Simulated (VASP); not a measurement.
Wanted: the native input for a VASP 6.6.1 run.

```yaml
Task: single point
Functional: r2SCAN
Potentials_or_basis: VASP PAW PBE potentials, release 64 (O, Ni_sv_GW, Fe_sv)
Cutoff: 660 eV
k_mesh: 5 × 5 × 5
Occupations: fermi-dirac, width 0.1 eV
Spin: no spin polarisation
Dipole_correction: no
Further_INCAR_settings: ALGO = Normal; EDIFF = 1e-06; NBANDS = 63
```

Crystal: FeNiO3.

```
O Ni Fe
1.0
     2.26236   -4.33486    0.00000
     0.00000    2.75778   -4.03780
     3.02179    4.33486    0.00000
O Ni Fe
6 2 2
Direct
  0.53000 0.78500 0.67000
  0.21500 0.07500 0.67000
  0.92500 0.47000 0.67000
  0.47000 0.21500 0.33000
  0.78500 0.92500 0.33000
  0.07500 0.53000 0.33000
  0.14200 0.85800 0.42600
  0.85800 0.14200 0.57400
  0.35200 0.64800 0.05600
  0.64800 0.35200 0.94400
```

The input as run:

POSCAR

```
FeNiO3
1.0
    2.2623583300     -4.3348552900      0.0000000000
    0.0000000000      2.7577846800     -4.0378046000
    3.0217889500      4.3348552900      0.0000000000
O Ni Fe
6 2 2
Direct
    0.5300000000      0.7850000000      0.6700000000
    0.2150000000      0.0750000000      0.6700000000
    0.9250000000      0.4700000000      0.6700000000
    0.4700000000      0.2150000000      0.3300000000
    0.7850000000      0.9250000000      0.3300000000
    0.0750000000      0.5300000000      0.3300000000
    0.1420000000      0.8580000000      0.4260000000
    0.8580000000      0.1420000000      0.5740000000
    0.3520000000      0.6480000000      0.0560000000
    0.6480000000      0.3520000000      0.9440000000
```

INCAR.step1

```
SYSTEM = FeNiO3
PREC = Accurate
ENCUT = 660
ISMEAR = -1
SIGMA = 0.1
LREAL = .FALSE.
LASPH = .TRUE.
NELM = 120
NBANDS = 63
GGA = PE
ALGO = Normal
EDIFF = 1E-5
LWAVE = .TRUE.
LCHARG = .FALSE.
GGA_COMPAT = .FALSE.
```

INCAR.step2

```
SYSTEM = FeNiO3
PREC = Accurate
ENCUT = 660
EDIFF = 1E-6
ISMEAR = -1
SIGMA = 0.1
LREAL = .FALSE.
LASPH = .TRUE.
NELM = 120
ALGO = Normal
ISIF = 2
LWAVE = .FALSE.
LCHARG = .TRUE.
METAGGA = R2SCAN
LMIXTAU = .TRUE.
LELF = .TRUE.
LVHAR = .TRUE.
NBANDS = 63
ISTART = 1
GGA_COMPAT = .FALSE.
```

KPOINTS

```
regular mesh
0
G
  5 5 5
  0 0 0
```

Potentials or basis: VASP PAW PBE potentials, release 64 (O, Ni_sv_GW, Fe_sv).

Command:

```sh
$ cat potpaw_PBE.64/O/POTCAR potpaw_PBE.64/Ni_sv_GW/POTCAR potpaw_PBE.64/Fe_sv/POTCAR > POTCAR
$ cp INCAR.step1 INCAR
$ mpirun -np 1 vasp_std > vasp.out
$ cp INCAR.step2 INCAR
$ mpirun -np 1 vasp_std > vasp.out
```

Results of the run:

```json
{
  "Pressure": "8.2 GPa",
  "Largest force": "7.629 eV/Å"
}
```

Caveat: the cell stands under pressure; the PAW data sets were made with another functional, which shifts forces and pressure a little; the run has no spin polarisation.

It took 14 min on 1 thread of Intel(R) Xeon(R) 6975P-C (Granite Rapids), with other jobs on the host, peak memory 0.42 GiB.
